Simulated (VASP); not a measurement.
A run of VASP 6.6.1 is set up as follows.

The input INCAR:

```
PREC     = Accurate       # precision mode
ENCUT    = 600            # plane-wave cutoff, eV
EDIFF    = 1E-6           # SCF threshold, eV
ISMEAR   = -1             # smearing method
SIGMA    = 0.15           # smearing width, eV
LREAL    = F              # projectors in reciprocal space
LASPH    = T              # aspherical terms in the spheres
NELM     = 200            # most SCF steps
ALGO     = Normal         # electronic algorithm
ISIF     = 2              # what is computed and relaxed
LWAVE    = F              # write WAVECAR
LCHARG   = F              # write CHGCAR
ISPIN    = 2              # spin polarisation
MAGMOM   = 2 0 0 0        # initial moments
LORBIT   = 11             # projections on sites
LMAXMIX  = 4              # l up to which the mixer works
LDAU     = T              # DFT+U
LDAUTYPE = 2            
LDAUL    = 2 -1 -1        # shell
LDAUU    = 3 0 0          # U, eV
LDAUJ    = 0 0 0        
LDAUPRINT= 1            
GGA      = PE             # functional
NBANDS   = 29             # bands
GGA_COMPAT= F
```

File KPOINTS:

```
regular mesh
0
Gamma
  2 2 2
```

Contents of POSCAR:

```
WOF2
1.0
    4.1108400000      0.0084340000     -0.0403990000
    0.0084340000      3.9259440000     -0.0101770000
   -0.0403990000     -0.0101770000      4.0297990000
W O F
1 1 2
Direct
    0.2467260000      0.6617490000      0.2262520000
    0.7578730000      0.6687970000      0.1870070000
    0.2389010000      1.1626130000      0.2352760000
    0.2675130000      0.6631990000      0.6927090000
```

Potentials or basis: VASP PAW PBE potentials, release 64 (W_sv, O, F).

Command:

```console
$ cat potpaw_PBE.64/W_sv/POTCAR potpaw_PBE.64/O/POTCAR potpaw_PBE.64/F/POTCAR > POTCAR
$ mpirun -np 1 vasp_std > vasp.out
```

Task: Estimate the band gap on the k mesh.

Result: Zero (filled and empty bands overlap).

Task: Predict the pressure.

Result: 4.8 GPa.

Task: Predict the largest force.

Result: 3.954 eV/Å.

Task: Predict the site moments.

Result: W +1.79; O -0.17; F +0.07 μB.

Eigenvalues of the final occupation matrices:
| site | spin | trace | eigenvalues |
| --- | --- | --- | --- |
| site 1 d | 1 | 2.44 | 0.19 0.23 0.57 0.58 0.86 |
| site 1 d | 2 | 0.67 | 0.07 0.10 0.11 0.18 0.21 |

Caveat: the k points lie up to 0.80 Å⁻¹ apart, too coarse for converged energies and pressures of a metal; spin-orbit coupling is left out, which moves the levels of the heavy elements; forces of over 1 eV/Å act on the atoms, so gaps and moduli don't describe the material at rest.

The PBE+U single point behind this (4 atoms in its input) needed 48 s on one MPI rank of Intel Xeon 8481C. The host was shared with other jobs.
